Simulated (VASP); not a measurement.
ZrAu, 2 atoms in the cell. It takes space group P4/mmm (No. 123, tetragonal). The conventional cell has a = 3.166 Å, b = 3.166 Å, c = 3.918 Å, α = 90.00°, β = 90.00°, γ = 90.00°. Within 4.0 Å of Zr (site symmetry 4/mmm) lie 8 Au at 2.97 Å and 6 Zr at 3.17 to 3.92 Å. Au (site symmetry 4/mmm) has 8 Zr at 2.97 Å and 6 Au at 3.17 to 3.92 Å within 4.0 Å. 

| Item | Value |
| --- | --- |
| Program | VASP 6.6.1 |
| Task | relaxation of cell and atoms |
| Functional | PBEsol |
| Potentials or basis | VASP PAW PBE potentials, release 64 (Zr_sv, Au) |
| Cutoff | 600 eV |
| k mesh | 9 × 9 × 7 |
| Occupations | methfessel-paxton, width 0.1 eV |
| Spin | no spin polarisation |
| Target pressure | 2 GPa |
| Dipole correction | no |
| Further INCAR settings | ALGO = Normal; EDIFF = 1e-07; IBRION = 2; EDIFFG = -0.01; NSW = 50; ISIF = 3 |

Potentials or basis: VASP PAW PBE potentials, release 64 (Zr_sv, Au).

Command:

```bash
$ cat potpaw_PBE.64/Zr_sv/POTCAR potpaw_PBE.64/Au/POTCAR > POTCAR
$ mpirun -np 1 vasp_std > vasp.out
```

Hardware: 1 thread of Intel(R) Xeon(R) 6975P-C (Granite Rapids) (shared host).

Task: Estimate the wall time of this run.

Result: Wall time 100 s on 1 thread of Intel(R) Xeon(R) 6975P-C (Granite Rapids) (shared host), peak memory 0.22 GiB. Counts: scf iterations 81, k points 60, ion steps 9.
